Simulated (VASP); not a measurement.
# Cs (Pm-3n) in VASP: a series of runs, part 2 of 2

VASP 6.6.1.

## 3. Relaxation of cell and atoms, revPBE

This run uses another cell than the first one, of 110.45 Å³/atom.

Input file INCAR:

```
ALGO = Normal
EDIFF = 1E-7
EDIFFG = -0.01
ENCUT = 600
GGA = RE
IBRION = 2
ISIF = 3
ISMEAR = -1
LASPH = True
LCHARG = False
LREAL = False
LWAVE = False
NELM = 60
NSW = 80
PREC = Accurate
SIGMA = 0.1
```

Input file KPOINTS:

```
k-points
0
Gamma
  3 3 3
```

Input file POSCAR:

```
Cs
1.0
    9.5958393591      0.0000000000      0.0000000000
    0.0000000000      9.5958393591      0.0000000000
    0.0000000000      0.0000000000      9.5958393591
Cs
8
Direct
    0.0000000000      0.0000000000      0.0000000000
    0.5000000000      0.5000000000      0.5000000000
    0.2500000000      0.0000000000      0.5000000000
    0.7500000000      0.0000000000      0.5000000000
    0.5000000000      0.2500000000      0.0000000000
    0.5000000000      0.7500000000      0.0000000000
    0.0000000000      0.5000000000      0.2500000000
    0.0000000000      0.5000000000      0.7500000000
```

Potentials or basis: VASP PAW PBE potentials, release 64 (Cs_sv).

Launch:

```
cat potpaw_PBE.64/Cs_sv/POTCAR > POTCAR
mpirun -np 1 vasp_std > vasp.out
```

OUTCAR:

```text
EDIFF = 1E-7
   EDIFFG = -0.01
   ENCUT = 600
   GGA = RE
   IBRION = 2
   ISIF = 3
   ISMEAR = -1
   LASPH = True
   LREAL = False
   NELM = 60
   NSW = 80
   PREC = Accurate

 ion  position               nearest neighbor table
   1  0.000  0.000  0.000-
   2  0.500  0.500  0.500-
   3  0.250  0.000  0.500-
   4  0.750  0.000  0.500-
   5  0.500  0.250  0.000-
   6  0.500  0.750  0.000-
   7  0.000  0.500  0.250-
   8  0.000  0.500  0.750-

  LATTYP: Found a simple cubic cell.
 ALAT       =     9.5958393591

  Lattice vectors:

 A1 = (   9.5958393591,   0.0000000000,   0.0000000000)
 A2 = (   0.0000000000,   9.5958393591,   0.0000000000)
 A3 = (   0.0000000000,   0.0000000000,   9.5958393591)

Analysis of symmetry for initial positions (statically):
=====================================================================
 Subroutine PRICEL returns:
 Original cell was already a primitive cell.

 Routine SETGRP: Setting up the symmetry group for a
 simple cubic supercell.

 Subroutine GETGRP returns: Found 48 space group operations
 (whereof 24 operations were pure point group operations)
 out of a pool of 48 trial point group operations.

The static configuration has the point symmetry T_h .
 The point group associated with its full space group is O_h .

Analysis of symmetry for dynamics (positions and initial velocities):
=====================================================================
 Subroutine PRICEL returns:
 Original cell was already a primitive cell.

 Routine SETGRP: Setting up the symmetry group for a
 simple cubic supercell.

 Subroutine GETGRP returns: Found 48 space group operations
 (whereof 24 operations were pure point group operations)
 out of a pool of 48 trial point group operations.

The dynamic configuration has the point symmetry T_h .
 The point group associated with its full space group is O_h .

 Subroutine INISYM returns: Found 48 space group operations
[... 94 lines left out ...]
   ISIF   =      3    stress and relaxation
   ISYM   =      2    0-nonsym 1-usesym 2-fastsym
   POTIM  = 0.5000    time-step for ionic-motion
   TEBEG  =    0.0;   TEEND  =   0.0 temperature during run
   PSTRESS=    0.0 pullay stress
   NELECT =      72.0000    total number of electrons
   NUPDOWN=      -1.0000    fix difference up-down
   EMIN   =  10.00;   EMAX   =-10.00  energy-range for DOS
   EFERMI =   0.00;   METHOD = LEGACY
   ISMEAR =    -1;   SIGMA  =   0.10  broadening in eV -4-tet -1-fermi 0-gaus
   EFERMI_NEDOS =   21; number of points for ismear=-14 and -15
   IALGO  =     38    algorithm
   IMIX   =      4    mixing-type and parameters
     AMIX     =   0.40;   BMIX     =  1.00
     AMIX_MAG =   1.60;   BMIX_MAG =  1.00
  volume/ion in A,a.u.               =     110.45       745.34
  Fermi-wavevector in a.u.,A,eV,Ry     =   0.709746  1.341225  6.853782  0.503739
  Thomas-Fermi vector in A             =   1.796409
   LORBIT       =      0    0 simple, 1 ext, 2 COOP (PROOUT), +10 PAW based schemes
   GGA     = RE    functional components
   LHFCALC =     F    Hartree Fock is set to
   AEXX    =    0.0000 exact exchange contribution
   IVDW    =     0    specifies the selected vdW correction
   LEPSILON=     F    determine dielectric tensor
   LRPA    =     F    only Hartree local field effects (RPA)
 conjugate gradient relaxation of ions
 non-spin polarized calculation
  energy-cutoff  :      600.00
  volume of cell :      883.59
 maximum number of plane-waves:     29533
 NGX is ok and might be reduce to    80

--------------------------------------- Ionic step        1  -------------------------------------------

 number of electron      72.0000017 magnetization

 Free energy of the ion-electron system (eV)
  ---------------------------------------------------
  ext. energy  EPLUGINS =         0.00000000
  ---------------------------------------------------
  free energy    TOTEN  =        -5.95136401 eV

  energy without entropy =       -5.60752636  energy(sigma->0) =       -5.77944519

------------------------ aborting loop because EDIFF is reached ----------------------------------------

  FORCE on cell =-STRESS in cart. coord.  units (eV):
  Direction    XX          YY          ZZ          XY          YZ          ZX
  --------------------------------------------------------------------------------------
  -------------------------------------------------------------------------------------
  Total        1.9526434      1.9526434      1.9526434      0.0000000     -0.0000000     -0.0000000
  in kB        3.5406632      3.5406632      3.5406632      0.0000000     -0.0000000     -0.0000000
  external PRESSURE =       3.5406632 kB  Pullay stress =       0.0000000 kB
[... 113 lines left out ...]
--------------------------------------- Ionic step        4  -------------------------------------------

 number of electron      72.0000011 magnetization

 Free energy of the ion-electron system (eV)
  ---------------------------------------------------
  ext. energy  EPLUGINS =         0.00000000
  ---------------------------------------------------
  free energy    TOTEN  =        -6.10718567 eV

  energy without entropy =       -5.76223189  energy(sigma->0) =       -5.93470878

 E-fermi :   0.2947     XC(G=0):  -4.9951

 val. band max:        0.2280659692   @ k =   0.0000   0.0000   0.0000
 cond. band min:       0.3398566303   @ k =   0.3333   0.3333   0.3333
 fundamental gap:      0.1117906611
 Fermi energy:         0.2947432872

 k-point     1 :       0.0000    0.0000    0.0000
  band No.  band energies     occupation
      1     -23.7109      2.00000
      2     -23.7092      2.00000
      3     -23.7092      2.00000
      4     -23.7065      2.00000
      5     -23.7057      2.00000
      6     -23.7040      2.00000
[... 208 lines left out ...]
  FREE ENERGIE OF THE ION-ELECTRON SYSTEM (eV)
  ---------------------------------------------------
  free  energy   TOTEN  =        -6.1071856652 eV

  energy  without entropy=       -5.7622318936  energy(sigma->0) =       -5.93470878

 reached required accuracy - stopping structural energy minimisation
```

CONTCAR:

```text
Cs
   1.00000000000000
    10.1313757458722637    0.0000000000000000   -0.0000000000000000
     0.0000000000000000   10.1313757458722637   -0.0000000000000000
     0.0000000000000000   -0.0000000000000000   10.1313757458722637
  Cs
     8
Direct
     1.0000000000000000    1.0000000000000000    0.0000000000000000
     0.5000000000000000    0.5000000000000000    0.5000000000000000
     0.2500000000000000    0.0000000000000000    0.5000000000000000
     0.7500000000000000    1.0000000000000000    0.5000000000000000
     0.5000000000000000    0.2500000000000000    1.0000000000000000
     0.5000000000000000    0.7500000000000000    0.0000000000000000
     1.0000000000000000    0.5000000000000000    0.2500000000000000
     0.0000000000000000    0.5000000000000000    0.7500000000000000

  0.00000000E+00  0.00000000E+00  0.00000000E+00
  0.00000000E+00  0.00000000E+00  0.00000000E+00
  0.00000000E+00  0.00000000E+00  0.00000000E+00
  0.00000000E+00  0.00000000E+00  0.00000000E+00
  0.00000000E+00  0.00000000E+00  0.00000000E+00
  0.00000000E+00  0.00000000E+00  0.00000000E+00
  0.00000000E+00  0.00000000E+00  0.00000000E+00
  0.00000000E+00  0.00000000E+00  0.00000000E+00
```

Wall time 5.8 min (1 thread of AMD EPYC 9R45 (Zen 5), shared host); peak memory 0.96 GiB.

What came out:

```yaml
Free_energy: -6.1072 eV
Relaxed_volume: 129.99 Å³/atom
Relaxed_cell: a = 10.131 Å, b = 10.131 Å, c = 10.131 Å, α = 90.00°, β = 90.00°, γ = 90.00°
Space_group_after_relaxing_to_0.1_Å: Pm-3n (No. 223)
Energy_gained_by_relaxing: 19.5 meV/atom
Ionic_steps: 4
Pressure_after_relaxing: 0.0 GPa
Band_gap_on_the_k_mesh: zero (bands 36 and 37 overlap by 0.02 eV)
```

The path:
| step | energy change (eV) | largest force (eV/Å) | pressure (GPa) | volume (Å³) |
| --- | --- | --- | --- | --- |
| 1 | 0.0000 | 0.0000 | 0.35 | 883.59 |
| 2 | -0.0605 | 0.0000 | 0.26 | 915.17 |
| 3 | -0.1516 | 0.0000 | 0.05 | 1014.41 |
| 4 | -0.1558 | 0.0000 | 0.01 | 1039.93 |

Final structure:
```yaml
crystal:
  lattice:
    - [10.13138, 0.00000, 0.00000]
    - [0.00000, 10.13138, 0.00000]
    - [0.00000, 0.00000, 10.13138]
  atoms:
    - { symbol: Cs, position: [0.00000, 0.00000, 0.00000] }
    - { symbol: Cs, position: [0.50000, 0.50000, 0.50000] }
    - { symbol: Cs, position: [0.25000, 0.00000, 0.50000] }
    - { symbol: Cs, position: [0.75000, 0.00000, 0.50000] }
    - { symbol: Cs, position: [0.50000, 0.25000, 0.00000] }
    - { symbol: Cs, position: [0.50000, 0.75000, 0.00000] }
    - { symbol: Cs, position: [0.00000, 0.50000, 0.25000] }
    - { symbol: Cs, position: [0.00000, 0.50000, 0.75000] }
```

Levels at points of the mesh, in eV from the Fermi level:
```csv
k point,band 34,band 35,band 36,band 37,band 38,band 39
"(0.00, 0.00, 0.00)",-0.11,-0.11,-0.07,0.22,0.22,0.22
```

Caveat: the volume moved by over 15 % at a fixed basis, so the end points are rough; the PAW data sets were made with another functional, which shifts forces and pressure a little; spin-orbit coupling is left out, which moves the levels of the heavy elements.

The gap in the log of VASP goes by the Fermi energy; the results here count the filled bands.